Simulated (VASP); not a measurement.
# Si2W (I4/mmm) in VASP: a series of runs, part 2 of 2

VASP 6.6.1. Earlier steps stand in the parts before.

### 3 Single point, r2SCAN

The input, POSCAR:

```
Si2W
1.0
   -1.6056954198      1.6056954198      3.9032849191
    1.6056954198     -1.6056954198      3.9032849191
    1.6056954198      1.6056954198     -3.9032849191
Si W
2 1
Direct
    0.3347816326      0.3347816326      0.0000000000
    0.6652183674      0.6652183674      0.0000000000
    0.0000000000      0.0000000000      0.0000000000
```

The input, INCAR.step1:

```
  ALGO = Normal
  EDIFF = 1E-4
  ENCUT = 520
  GGA = PE
  ISMEAR = -1
  LASPH = T
  LCHARG = F
  LREAL = F
  LWAVE = T
  NBANDS = 18
  NELM = 80
  PREC = Accurate
  SIGMA = 0.15
```

The input, INCAR.step2:

```
  ALGO = Normal
  EDIFF = 1E-6
  ENCUT = 520
  ISIF = 2
  ISMEAR = -1
  ISTART = 1
  LASPH = T
  LCHARG = T
  LELF = T
  LMIXTAU = T
  LREAL = F
  LVHAR = T
  LWAVE = F
  METAGGA = R2SCAN
  NBANDS = 18
  NELM = 80
  PREC = Accurate
  SIGMA = 0.15
```

The input, KPOINTS:

```
k-points
0
Gamma
  18 18 18
```

Potentials or basis: VASP PAW PBE potentials, release 64 (Si, W_sv).

The run is started by

```console
> cat potpaw_PBE.64/Si/POTCAR potpaw_PBE.64/W_sv/POTCAR > POTCAR
> cp INCAR.step1 INCAR
> mpirun -np 1 vasp_std > vasp.out
> cp INCAR.step2 INCAR
> mpirun -np 1 vasp_std > vasp.out
```

OUTCAR:

```text
EDIFF = 1E-6
   ENCUT = 520
   ISIF = 2
   ISMEAR = -1
   ISTART = 1
   LASPH = T
   LREAL = F
   METAGGA = R2SCAN
   NELM = 80
   PREC = Accurate

 ion  position               nearest neighbor table
   1  0.335  0.335  0.000-   2 2.58   3 2.61   3 2.61   3 2.61   3 2.61   3 2.61   2 2.63   2 2.63
                             2 2.63   2 2.63
   2  0.665  0.665  0.000-   1 2.58   3 2.61   3 2.61   3 2.61   3 2.61   3 2.61   1 2.63   1 2.63
                             1 2.63   1 2.63
   3  0.000  0.000  0.000-   2 2.61   2 2.61   2 2.61   1 2.61   1 2.61   1 2.61   2 2.61   1 2.61
                             1 2.61   2 2.61

  LATTYP: Found a body centered tetragonal cell.
 ALAT       =     3.2113908396
 C/A-ratio  =     2.4308999521

  Lattice vectors:

 A1 = (  -1.6056954198,   1.6056954198,   3.9032849191)
 A2 = (   1.6056954198,  -1.6056954198,   3.9032849191)
 A3 = (   1.6056954198,   1.6056954198,  -3.9032849191)

Analysis of symmetry for initial positions (statically):
=====================================================================
 Subroutine PRICEL returns:
 Original cell was already a primitive cell.

 Routine SETGRP: Setting up the symmetry group for a
 body centered tetragonal supercell.

 Subroutine GETGRP returns: Found 16 space group operations
 (whereof 16 operations were pure point group operations)
 out of a pool of 16 trial point group operations.

The static configuration has the point symmetry D_4h.

Analysis of symmetry for dynamics (positions and initial velocities):
=====================================================================
 Subroutine PRICEL returns:
 Original cell was already a primitive cell.

 Routine SETGRP: Setting up the symmetry group for a
 body centered tetragonal supercell.

 Subroutine GETGRP returns: Found 16 space group operations
 (whereof 16 operations were pure point group operations)
 out of a pool of 16 trial point group operations.

The dynamic configuration has the point symmetry D_4h.

 Subroutine INISYM returns: Found 16 space group operations
 (whereof 16 operations are pure point group operations),
 and found     1 'primitive' translations

----------------------------------------------------------------------------------------

                                     Primitive cell

  volume of cell :      40.2547

  direct lattice vectors                    reciprocal lattice vectors
    -1.605695420  1.605695420  3.903284919     0.000000000  0.311391559  0.128097234
     1.605695420 -1.605695420  3.903284919     0.311391559  0.000000000  0.128097234
     1.605695420  1.605695420 -3.903284919     0.311391559  0.311391559  0.000000000

  length of vectors
     4.515766682  4.515766682  4.515766682     0.336709971  0.336709971  0.440374166

  position of ions in fractional coordinates (direct lattice)
     0.334781633  0.334781633  0.000000000
     0.665218367  0.665218367  0.000000000
     0.000000000  0.000000000  0.000000000

  ion indices of the primitive-cell ions
   primitive index   ion index
                 1           1
                 2           2
                 3           3

----------------------------------------------------------------------------------------

 KPOINTS: k-points

Automatic generation of k-mesh.
 Grid dimensions read from file:
 generate k-points for:   18   18   18

 Generating k-lattice:

  Cartesian coordinates                     Fractional coordinates (reciprocal lattice)
     0.000000000  0.017299531  0.007116513     0.055555556 -0.000000000  0.000000000
     0.017299531  0.000000000  0.007116513    -0.000000000  0.055555556  0.000000000
     0.017299531  0.017299531  0.000000000     0.000000000  0.000000000  0.055555556

  Length of vectors
     0.018706109  0.018706109  0.024465231

  Shift w.r.t. Gamma in fractional coordinates (k-lattice)
     0.000000000  0.000000000  0.000000000

 Subroutine IBZKPT returns following result:
 ===========================================

 Found    480 irreducible k-points:

 Following reciprocal coordinates:
            Coordinates               Weight
  0.000000  0.000000  0.000000      1.000000
  0.055556 -0.000000  0.000000      8.000000
  0.111111 -0.000000  0.000000      8.000000
  0.166667 -0.000000  0.000000      8.000000
  0.222222 -0.000000  0.000000      8.000000
  0.277778 -0.000000  0.000000      8.000000
[... 16 lines left out ...]
 -0.277778  0.055556 -0.000000     16.000000
 -0.222222  0.055556  0.000000     16.000000
 [... further k-points ...]
   k-points           NKPTS =    480   k-points in BZ     NKDIM =    480   number of bands    NBANDS=     18
   number of dos      NEDOS =    301   number of ions     NIONS =      3
   total plane-waves  NPLWV =  46656
   dimension x,y,z NGX =    36 NGY =   36 NGZ =   36
   dimension x,y,z NGXF=    72 NGYF=   72 NGZF=   72
   ions per type =               2   1
   NGX,Y,Z   is equivalent  to a cutoff of  13.25, 13.25, 13.25 a.u.
   NGXF,Y,Z  is equivalent  to a cutoff of  26.51, 26.51, 26.51 a.u.
 SYSTEM =  unknown system
   PREC   = accura    normal or accurate (medium, high low for compatibility)
   ISTART =      1    job   : 0-new  1-cont  2-samecut
   ICHARG =      0    charge: 1-file 2-atom 10-const
   ISPIN  =      1    spin polarized calculation?
   LNONCOLLINEAR =      F non collinear calculations
   LSORBIT =      F    spin-orbit coupling
   LASPH  =      T    aspherical Exc in radial PAW
   ENCUT  =  520.0 eV  38.22 Ry    6.18 a.u.   8.40  8.40  8.40*2*pi/ulx,y,z
   NELM   =     80;   NELMIN=  2; NELMDL=  0     # of ELM steps
   EDIFF  = 0.1E-05   stopping-criterion for ELM
   LREAL  =      F    real-space projection
   EDIFFG = 0.1E-04   stopping-criterion for IOM
   NSW    =      0    number of steps for IOM
   IBRION =     -1    ionic relax: 0-MD 1-quasi-New 2-CG
   NFREE  =      0    steps in history (QN), initial steepest desc. (CG)
   ISIF   =      2    stress and relaxation
   ISYM   =      2    0-nonsym 1-usesym 2-fastsym
   POTIM  = 0.5000    time-step for ionic-motion
   TEBEG  =    0.0;   TEEND  =   0.0 temperature during run
   PSTRESS=    0.0 pullay stress
   NELECT =      22.0000    total number of electrons
   NUPDOWN=      -1.0000    fix difference up-down
   EMIN   =  10.00;   EMAX   =-10.00  energy-range for DOS
   EFERMI =   0.00;   METHOD = LEGACY
   ISMEAR =    -1;   SIGMA  =   0.15  broadening in eV -4-tet -1-fermi 0-gaus
   EFERMI_NEDOS =   21; number of points for ismear=-14 and -15
   IALGO  =     38    algorithm
   IMIX   =      4    mixing-type and parameters
     AMIX     =   0.40;   BMIX     =  1.00
     AMIX_MAG =   1.60;   BMIX_MAG =  1.00
  volume/ion in A,a.u.               =      13.42        90.55
  Fermi-wavevector in a.u.,A,eV,Ry     =   1.338475  2.529351 24.375038  1.791515
  Thomas-Fermi vector in A             =   2.466942
   LORBIT       =      0    0 simple, 1 ext, 2 COOP (PROOUT), +10 PAW based schemes
   METAGGA = R2SCAN    functional components
   LHFCALC =     F    Hartree Fock is set to
   AEXX    =    0.0000 exact exchange contribution
   IVDW    =     0    specifies the selected vdW correction
   LEPSILON=     F    determine dielectric tensor
   LRPA    =     F    only Hartree local field effects (RPA)
 non-spin polarized calculation
  energy-cutoff  :      520.00
  volume of cell :       40.25
 maximum number of plane-waves:      1111
 NGX is ok and might be reduce to    36

 number of electron      21.9999999 magnetization

 Free energy of the ion-electron system (eV)
  ---------------------------------------------------
  ext. energy  EPLUGINS =         0.00000000
  ---------------------------------------------------
  free energy    TOTEN  =       -69.82489110 eV

  energy without entropy =      -69.80211428  energy(sigma->0) =      -69.81350269

 E-fermi :  12.0052     XC(G=0): -13.5273

 val. band max:       12.0044203608   @ k =  -0.3889   0.5000   0.3333
 cond. band min:      12.0059815881   @ k =  -0.3889  -0.4444   0.3889
 fundamental gap:      0.0015612273
 Fermi energy:        12.0052124360

 k-point     1 :       0.0000    0.0000    0.0000
  band No.  band energies     occupation
      1     -63.7606      2.00000
      2     -27.3953      2.00000
      3     -27.3622      2.00000
      4     -27.3622      2.00000
      5      -2.9052      2.00000
      6       4.7219      2.00000
[... 481 lines left out ...]
      5      -1.9423      2.00000
      6       4.8770      2.00000
[... 10 lines left out ...]
     17      18.6460      0.00000
     18      20.6830      0.00000

 [... further k-points ...]

------------------------ aborting loop because EDIFF is reached ----------------------------------------

  FORCE on cell =-STRESS in cart. coord.  units (eV):
  Direction    XX          YY          ZZ          XY          YZ          ZX
  --------------------------------------------------------------------------------------
  -------------------------------------------------------------------------------------
  Total        0.0896025      0.0896025      0.0202364      0.0000000      0.0000000      0.0000000
  in kB        3.5662694      3.5662694      0.8054305      0.0000000      0.0000000      0.0000000
  external PRESSURE =       2.6459898 kB  Pullay stress =       0.0000000 kB

 VOLUME and BASIS-vectors are now :
 -----------------------------------------------------------------------------
  energy-cutoff  :      520.00
  volume of cell :       40.25
      direct lattice vectors                 reciprocal lattice vectors
    -1.605695420  1.605695420  3.903284919     0.000000000  0.311391559  0.128097234
     1.605695420 -1.605695420  3.903284919     0.311391559  0.000000000  0.128097234
     1.605695420  1.605695420 -3.903284919     0.311391559  0.311391559  0.000000000

 POSITION                                       TOTAL-FORCE (eV/Angst)
 -----------------------------------------------------------------------------------
      0.00000      0.00000      2.61350         0.000000      0.000000     -0.008818
      0.00000      0.00000      5.19307        -0.000000     -0.000000      0.008818
      0.00000      0.00000      0.00000        -0.000000     -0.000000      0.000000
 -----------------------------------------------------------------------------------
    total drift:                                0.000000     -0.000000      0.000000

  FREE ENERGIE OF THE ION-ELECTRON SYSTEM (eV)
  ---------------------------------------------------
  free  energy   TOTEN  =       -69.8248911015 eV

  energy  without entropy=      -69.8021142825  energy(sigma->0) =      -69.81350269
```

Run time: 44 min. Hardware: 1 thread of AMD EPYC 7R43 (Zen 3), shared host; peak memory 0.43 GiB.

What came out:

* Free energy: -69.8249 eV
* Pressure: 0.3 GPa
* Largest force: 0.009 eV/Å
* Band gap on the k mesh: zero (bands 11 and 12 overlap by 1.30 eV)

Forces on the atoms (eV/Å):
```
Si   0.000  0.000 -0.009
Si   0.000  0.000  0.009
W    0.000  0.000  0.000
```

Stress tensor (GPa, compression positive):
```
0.36 0.00 0.00
0.00 0.36 0.00
0.00 0.00 0.08
```

Levels at points of the mesh, in eV from the Fermi level:
```
           k point  band 8  band 9  band 10  band 11  band 12  band 13  band 14  band 15
(0.00, 0.00, 0.00)   -3.43   -3.08    -3.08     0.57     3.01     3.14     3.17     3.17
(0.50, 0.00, 0.00)   -5.24   -3.03    -2.90    -0.52     2.91     2.97     4.18     4.81
(0.50, 0.50, 0.00)   -5.71   -5.36    -3.49    -2.02     3.04     3.26     3.40     4.16
(0.50, 0.50, 0.50)   -2.71   -0.99    -0.99    -0.56    -0.56     0.76     4.90     5.55
```

Caveat: the PAW data sets were made with another functional, which shifts forces and pressure a little; spin-orbit coupling is left out, which moves the levels of the heavy elements.

The gap in the log of VASP goes by the Fermi energy; the results here count the filled bands.